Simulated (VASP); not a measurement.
**Na2PbSe: single point with PBE**

The system is Na2PbSe.

```
CELL_PARAMETERS angstrom
3.72710 0.00000 0.00000
-1.86355 3.22777 0.00000
0.00000 0.00000 9.55068
ATOMIC_POSITIONS crystal
Na 0.00000 0.00000 0.69160
Na 0.00000 0.00000 0.30840
Pb 0.66667 0.33333 0.00000
Se 0.66667 0.33333 0.50000
```

The cell was generated, and may not be a known phase.

```
Program                : VASP 6.6.1
Task                   : single point
Functional             : PBE
Potentials or basis    : VASP PAW PBE potentials, release 64 (Na_pv, Pb_d, Se)
Cutoff                 : 500 eV
k mesh                 : 6 × 6 × 3
Occupations            : gaussian, width 0.2 eV
Spin                   : no spin polarisation
Dipole correction      : no
Further INCAR settings : ALGO = Normal; EDIFF = 1e-06; NBANDS = 25
```

| Quantity | Value |
| --- | --- |
| Pressure | 0.2 GPa |
| Largest force | 0.015 eV/Å |
| Band gap on the k mesh | zero (bands 17 and 18 overlap by 1.83 eV) |

Forces on the atoms (eV/Å):
```
Na   0.000  0.000 -0.015
Na   0.000  0.000  0.015
Pb   0.000  0.000  0.000
Se   0.000  0.000  0.000
```

Stress tensor (GPa, compression positive):
```
0.09 0.00 0.00
0.00 0.09 0.00
0.00 0.00 0.35
```

Levels at points of the mesh, in eV from the Fermi level:
```
           k point  band 14  band 15  band 16  band 17  band 18  band 19  band 20  band 21
(0.00, 0.00, 0.00)    -3.42    -1.34     0.62     0.62     1.20     5.20     5.20     6.17
(0.50, 0.00, 0.00)    -3.15    -2.55    -1.77    -0.24     0.58     2.48     2.85     4.01
```

It took 45 s on 1 thread of Intel Xeon 8481C (shared host), peak memory 0.24 GiB.

Caveat: spin-orbit coupling is left out, which moves the levels of the heavy elements.
